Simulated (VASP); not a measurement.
# SrCoN2: single point with PBE

SrCoN2:

```xyz
4
Lattice="3.7151 0.0000 0.0000 0.0000 3.7151 0.0000 0.0000 0.0000 3.9388" Properties=species:S:1:pos:R:3 pbc="T T T"
Sr    1.8576    1.8576    1.9694
Co    0.0000    0.0000    0.0000
N     1.8576    0.0000    0.0000
N     0.0000    1.8576    0.0000
```

```
Program             : VASP 6.6.1
Task                : single point
Functional          : PBE
Potentials or basis : VASP PAW PBE potentials, release 64 (Sr_sv, Co, N)
Cutoff              : 520 eV
k mesh              : 4 × 4 × 4
Occupations         : gaussian, width 0.1 eV
Spin                : collinear spin, ferromagnetic start
Starting moments    : [0.0, 3.0, 0.0, 0.0] μB
```

```json
{
  "Pressure": "-1.5 GPa",
  "Net moment": "0.71 μB per cell",
  "Site moments": "Sr +0.00; Co +0.34; N +0.14 μB",
  "Valence electrons inside the program's atomic spheres": "Sr 8.08; Co 8.51; N 3.60"
}
```

Stress tensor (GPa, compression positive):
```
-2.17  0.00  0.00
 0.00 -2.17  0.00
 0.00  0.00 -0.26
```

Levels at points of the mesh, in eV from the Fermi level:
Spin up:
```tsv
k point	band 12	band 13	band 14	band 15	band 16	band 17
(0.00, 0.00, 0.00)	-1.84	-1.84	-1.03	-0.52	-0.08	-0.08
(0.50, 0.00, 0.00)	-2.41	-1.79	-1.78	0.43	0.79	1.46
(0.50, 0.50, 0.00)	-2.07	-0.48	0.41	0.41	0.71	4.82
(0.00, 0.00, 0.50)	-1.85	-1.85	-1.21	-0.42	-0.30	-0.30
(0.50, 0.00, 0.50)	-1.96	-1.56	-1.24	0.05	0.21	1.83
(0.50, 0.50, 0.50)	-0.91	0.02	0.47	0.69	0.69	0.85
```
Spin down:
```csv
k point,band 10,band 11,band 12,band 13,band 14,band 15,band 16,band 17,band 18,band 19
"(0.00, 0.00, 0.00)",-2.19,-1.98,-1.52,-1.52,-0.82,-0.30,0.27,0.27,2.17,4.41
"(0.50, 0.00, 0.00)",-2.75,-2.72,-2.07,-1.61,-1.45,1.01,1.10,1.65,3.58,6.11
"(0.50, 0.50, 0.00)",-3.88,-3.88,-1.92,0.16,0.73,0.73,1.16,4.89,5.41,7.45
"(0.00, 0.00, 0.50)",-2.10,-1.95,-1.53,-1.53,-0.96,-0.20,0.01,0.01,3.58,6.77
"(0.50, 0.00, 0.50)",-2.54,-2.19,-1.65,-1.18,-1.00,0.52,0.64,2.04,4.35,5.78
"(0.50, 0.50, 0.50)",-3.42,-3.42,-0.68,0.41,0.65,1.00,1.00,1.31,5.43,7.03
```

Run time: 47 s on 1 thread of Intel(R) Xeon(R) 6975P-C (Granite Rapids), with other jobs on the host, peak memory 0.2 GiB.

Caveat: the k points lie up to 0.42 Å⁻¹ apart; a cell with one magnetic atom can't hold antiferromagnetic order, which such compounds often take. With open d or f shells a metallic result of PBE can be an artefact of self-interaction; +U or a hybrid may open a gap.
